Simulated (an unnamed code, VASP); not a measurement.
ZnSe: VASP beside the unnamed code

INCAR

```
SYSTEM = ZnSe
PREC = Accurate
ENCUT = 520
EDIFF = 1E-6
ISMEAR = 0
SIGMA = 0.05
LREAL = .FALSE.
LASPH = .TRUE.
NELM = 60
ALGO = Normal
ISIF = 2
LWAVE = .FALSE.
LCHARG = .FALSE.
NBANDS = 26
```

Contents of KPOINTS:

```
Automatic mesh
0
G
  8 8 6
  0 0 0
```

The input POSCAR:

```
ZnSe
1.0
    4.1020000000      0.0000000000      0.0000000000
    0.0000000000      4.1020000000      0.0000000000
    0.0000000000      0.0000000000      5.8869000000
Zn Se
2 2
Direct
    0.0000000000      0.0000000000      0.0000000000
    0.5000000000      0.5000000000      0.0000000000
    0.0000000000      0.5000000000      0.2797006019
    0.5000000000      0.0000000000      0.7202993981
```

Input for the unnamed code:

```yaml
crystal:
  lattice:
    - [4.102, 0.0, 0.0]
    - [0.0, 4.102, 0.0]
    - [0.0, 0.0, 5.8869]
  atoms:
    - { symbol: Zn, position: [0.0, 0.0, 0.0] }
    - { symbol: Zn, position: [0.5, 0.5, 0.0] }
    - { symbol: Se, position: [0.0, 0.5, 0.2797006019] }
    - { symbol: Se, position: [0.5, 0.0, 0.7202993981] }
basis:
  ecutwfc: 520.0
kpoints:
  mp_grid: { grid: [8, 8, 6] }
hamiltonian:
  xc: lda
  pseudopotentials: { kind: paw, paw: { folder: soft_1 } }
scf:
  occupations: { method: gaussian, width: 0.05 }
output:
  forces: true
  stress: true
  eigenvalues: true
```

Alike in both runs: task single point; functional LDA; k mesh 8 × 8 × 6; occupations gaussian, width 0.05 eV; no spin polarisation.

|  | VASP | unnamed code |
| --- | --- | --- |
| version | VASP 6.6.1 | unnamed code |
| potentials or method | VASP PAW LDA potentials, release 64 (Zn, Se), cutoff 520 eV | scalar-relativistic, plane waves, PAW |
| valence electrons in the cell | 36 | 56 |

|  | VASP | unnamed code | unnamed code less VASP |
| --- | --- | --- | --- |
| gap on the k mesh at the Fermi level (eV) | 1.18 | 1.16 | -0.018 |
| least direct gap on the mesh (eV) | 1.18 | 1.16 | -0.018 |
| pressure (GPa) | -8.3 | -8.5 | -0.21 |
| traceless stress, the component that is largest in VASP (GPa) | -2.04 | -2.04 | -0.001 |
| rms of the force components (eV/Å) | 0.694 | 0.710 | +0.0152 |

LDA's correlation is that of Perdew and Zunger in VASP and of Perdew and Wang (1992) in the unnamed code. Atom by atom the forces differ by 0.015 eV/Å (rms over components). VASP's potentials hold 36 valence electrons a cell and the unnamed code's 56, so a difference there can come from the potentials and not from the codes.

Time and hardware:

- unnamed code: 34 s of wall time on 1 thread of an Arm Neoverse N1, started by `dft run input.yaml --threads 1 --pin off --max-ram 2048MiB --backend cpu --events-out ev --progress --plain --runs-dir out`.

Each time is that of a single run on a shared host, so it is rough. A run may also have computed things that aren't shown. The unnamed code was a development build.
